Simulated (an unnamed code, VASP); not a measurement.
**Two plane-wave programs on NaSe3**

```
Na Se
1.0
     4.41082    0.00000    0.00000
     0.00000    4.41082    0.00000
     0.00000    0.00000    4.41082
Na Se
1 3
Direct
  0.00000 0.00000 0.00000
  0.00000 0.50000 0.50000
  0.50000 0.00000 0.50000
  0.50000 0.50000 0.00000
```

Alike in both runs: functional PBE; k mesh 10 × 10 × 10; occupations gaussian, width 0.1 eV; no spin polarisation.

The unnamed code relaxed the structure, and its values are those at the end. VASP's run is a single point on that final structure, the one shown.

|  | VASP | unnamed code |
| --- | --- | --- |
| version | VASP 6.6.1 | unnamed code |
| potentials or method | VASP PAW PBE potentials, release 64 (Na_pv, Se) | scalar-relativistic, plane waves, PAW |
| plane-wave cutoff (eV) | 520 | 420 |
| valence electrons in the cell | 25 | 57 |

|  | VASP | unnamed code | unnamed code less VASP |
| --- | --- | --- | --- |
| gap on the k mesh at the Fermi level (eV) | none | none | - |
| pressure (GPa) | 0.0 | 0.0 | -0.01 |

A gap of «none» marks a metal or a gap that the smearing closes. VASP's potentials hold 25 valence electrons a cell and the unnamed code's 57, so a difference there can come from the potentials and not from the codes.

Cost of the runs:

|  | unnamed code | VASP |
| --- | --- | --- |
| wall time | 32 s | not given |
| run on | 1 thread | 1 core |
| processor | Arm Neoverse N1 | Intel Xeon Platinum 8488C (Sapphire Rapids) |
| launch command | `dft run input.yaml --threads 1 --pin off --max-ram 2560MiB --backend cpu --events-out ev --progress --plain --runs-dir out` | `mpirun -np 1 vasp_std > vasp.out` |

Each time is that of a single run on a shared host, so it is rough. The unnamed code's time covers its whole relaxation, of 2 steps. The unnamed code was a development build. These times show the scale of the cost.
